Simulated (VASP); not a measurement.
## TiTl2Te3: single point with PBE

Crystal: TiTl2Te3.

```
Ti Tl Te
1.0
     8.05079    0.00000    0.00000
    -4.02540    6.97219    0.00000
     0.00000    0.00000    6.87738
Ti Tl Te
2 4 6
Cartesian
  0.0000 0.0000 0.0000
  0.0000 0.0000 3.4387
  0.0000 4.6481 0.0000
  0.0000 4.6481 3.4387
  4.0254 2.3241 3.4387
  4.0254 2.3241 0.0000
  2.9101 5.0404 1.7193
  1.1153 1.9318 5.1580
  5.8202 0.0000 5.1580
  -1.1153 1.9318 1.7193
  2.2306 0.0000 1.7193
  -2.9101 5.0404 5.1580
```

| Item | Value |
| --- | --- |
| Program | VASP 6.6.1 |
| Task | single point |
| Functional | PBE |
| Potentials or basis | VASP PAW PBE potentials, release 64 (Ti_sv, Tl_d, Te) |
| Cutoff | 520 eV |
| k mesh | 3 × 3 × 3 |
| Occupations | gaussian, width 0.2 eV |
| Spin | no spin polarisation |
| Dipole correction | no |
| Further INCAR settings | ALGO = Fast; EDIFF = 1e-07; NBANDS = 68 |

```
Pressure               : 0.2 GPa
Largest force          : 0.053 eV/Å
Band gap on the k mesh : zero (bands 56 and 57 overlap by 0.67 eV)
```

Forces on the atoms (eV/Å):
```
Ti   0.000  0.000  0.000
Ti   0.000  0.000  0.000
Tl   0.000  0.000  0.000
Tl   0.000  0.000  0.000
Tl   0.000  0.000  0.000
Tl   0.000  0.000  0.000
Te  -0.027 -0.046  0.000
Te   0.027  0.046  0.000
Te  -0.053  0.000  0.000
Te  -0.027  0.046  0.000
Te   0.053  0.000  0.000
Te   0.027 -0.046  0.000
```

Stress tensor (GPa, compression positive):
```
0.20 0.00 0.00
0.00 0.20 0.00
0.00 0.00 0.31
```

Levels at points of the mesh, in eV from the Fermi level:
| k point | band 54 | band 55 | band 56 | band 57 | band 58 | band 59 |
| --- | --- | --- | --- | --- | --- | --- |
| (0.00, 0.00, 0.00) | -1.08 | -0.26 | -0.06 | 0.48 | 0.48 | 0.52 |

Wall time 28 min on 1 thread of Oxide Virtual Turin-like Processor, on a shared host, peak memory 0.51 GiB.

Caveat: spin-orbit coupling is left out, which moves the levels of the heavy elements.
